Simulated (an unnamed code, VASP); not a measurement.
# Si15O32: VASP beside the unnamed code

```
Si O
1.0
    -5.08139    5.08139    7.09441
     5.08139   -5.08139    7.09441
     5.08139    5.08139   -7.09441
Si O
15 32
Direct
  0.13227 0.12833 0.75332
  0.10753 0.57907 0.23792
  0.62428 0.15655 0.23624
  0.50807 0.26830 0.96338
  0.47295 0.67782 0.43765
  0.98723 0.28984 0.53971
  0.98586 0.77250 0.06194
  0.95798 0.19531 0.95500
  0.05772 0.75297 0.54976
  0.46170 0.26153 0.43780
  0.57122 0.78707 0.05998
  0.09038 0.13762 0.25981
  0.17150 0.67002 0.84643
  0.58050 0.07895 0.65651
  0.67307 0.63059 0.26762
  0.07832 0.15447 0.88915
  0.13738 0.65695 0.43958
  0.47856 0.15734 0.26429
  0.66194 0.68258 0.95135
  0.10127 0.47394 0.71691
  0.08830 0.96427 0.23224
  0.59926 0.45911 0.06721
  0.51643 0.87822 0.54660
  0.31945 0.24415 0.88637
  0.28146 0.60821 0.26686
  0.79632 0.27250 0.43996
  0.78873 0.77487 0.96093
  0.27555 0.24573 0.36479
  0.37210 0.71847 0.95686
  0.77642 0.13096 0.77332
  0.86298 0.66854 0.40877
  0.97125 0.10577 0.05647
  0.11892 0.74566 0.72636
  0.52766 0.17060 0.54736
  0.64837 0.77549 0.23816
  0.00757 0.38755 0.10320
  0.11532 0.94113 0.62598
  0.56335 0.46030 0.53698
  0.62489 0.97223 0.12657
  0.02921 0.23764 0.38889
  0.07963 0.72707 0.95518
  0.51808 0.15083 0.78998
  0.58282 0.61984 0.36022
  0.59726 0.22418 0.11290
  0.47417 0.57958 0.53927
  0.01729 0.17378 0.61161
  0.00002 0.66231 0.13902
```

Alike in both runs: task single point; functional HSE06; k mesh 1 × 1 × 1; occupations fermi-dirac, width 0.01 eV; no spin polarisation.

|  | VASP | unnamed code |
| --- | --- | --- |
| version | VASP 6.6.1 | unnamed code |
| potentials or method | VASP PAW PBE potentials, release 64 (Si, O_h) | plane-wave PAW DFT |
| plane-wave cutoff (eV) | 1000 | 420 |
| valence electrons in the cell | 252 | 252 |

```csv
,VASP,unnamed code,unnamed code less VASP
gap on the k mesh at the Fermi level (eV),5.39,5.39,-0.003
rms of the force components (eV/Å),0.199,0.199,-0.0001
```

Run times:

- unnamed code: 22 s of wall time on 8 threads of an Arm Neoverse V2, started by `dft run input.yaml --threads 8 --pin off --max-ram 18841MiB --backend cpu --events-out ev --progress --plain --runs-dir out`.

Each run was timed once on a host shared with other jobs, which can slow it. A run may also have computed things that aren't shown. The unnamed code was a development build. These times show the scale of the cost.
